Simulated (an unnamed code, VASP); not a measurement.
# One calculation of TiC, two programs

File INCAR:

```
SYSTEM = TiC
PREC = Accurate
ENCUT = 600
EDIFF = 1E-6
ISMEAR = 0
SIGMA = 0.1
LREAL = .False.
LASPH = .True.
NELM = 120
ALGO = Normal
ISIF = 2
LWAVE = .False.
LCHARG = .False.
GGA = PE
NBANDS = 24
GGA_COMPAT = .False.
```

File KPOINTS:

```
Automatic mesh
0
Gamma
  21 21 18
  0 0 0
```

POSCAR

```
TiC
1.0
    3.1578432280      0.0000000000      0.0000000000
   -1.5789216140      2.7347724566      0.0000000000
    0.0000000000      0.0000000000      4.7055789197
Ti C
2 2
Direct
    0.0000000000      0.0000000000      0.0000000000
    0.3333333333      0.6666666667      0.5000000000
    0.6666666667      0.3333333333      0.2500000000
    0.6666666667      0.3333333333      0.7500000000
```

Input for the unnamed code:

```yaml
crystal:
  lattice:
    - [3.157843228, 0.0, 0.0]
    - [-1.578921614, 2.7347724566, 0.0]
    - [0.0, 0.0, 4.7055789197]
  atoms:
    - { symbol: Ti, position: [0.0, 0.0, 0.0] }
    - { symbol: C, position: [0.6666666667, 0.3333333333, 0.25] }
    - { symbol: Ti, position: [0.3333333333, 0.6666666667, 0.5] }
    - { symbol: C, position: [0.6666666667, 0.3333333333, 0.75] }
basis:
  ecutwfc: 420
kpoints:
  mp_grid: { grid: [21, 21, 18] }
hamiltonian:
  xc: pbe
scf:
  occupations: { method: gaussian, width: 0.1 }
output:
  forces: true
  stress: true
  eigenvalues: true
```

Alike in both runs: task single point; functional PBE; k mesh 21 × 21 × 18; occupations gaussian, width 0.1 eV; no spin polarisation.

```csv
,VASP,unnamed code
version,VASP 6.6.1,unnamed code
potentials or method,"VASP PAW PBE potentials, release 64 (Ti_sv, C)","scalar-relativistic, plane waves, PAW"
plane-wave cutoff (eV),600,420
valence electrons in the cell,32,32
```

The unnamed code gave:

| Quantity | Value |
| --- | --- |
| gap on the k mesh at the Fermi level (eV) | none |
| pressure (GPa) | 0.0 |

Q: What did VASP give for the same quantities?

A: gap on the k mesh at the Fermi level (eV): none; pressure (GPa): 0.2.

A gap of «none» marks a metal or a gap that the smearing closes. The functional is the same, so the differences come from potentials, cutoffs and numerics.

Run times:

|  | unnamed code | VASP |
| --- | --- | --- |
| wall time | 13 s | not given |
| run on | 1 thread | 1 core |
| processor | AMD EPYC 7R43 (Zen 3) | virtual AMD Turin |
| launch command | `dft run input.yaml --threads 1 --pin off --max-ram 2560MiB --backend cpu --events-out ev --progress --plain --runs-dir out` | `mpirun -np 1 vasp_std > vasp.out` |

Each time is that of a single run on a shared host, so it is rough. A time includes anything else that the run computed. The unnamed code was a development build.
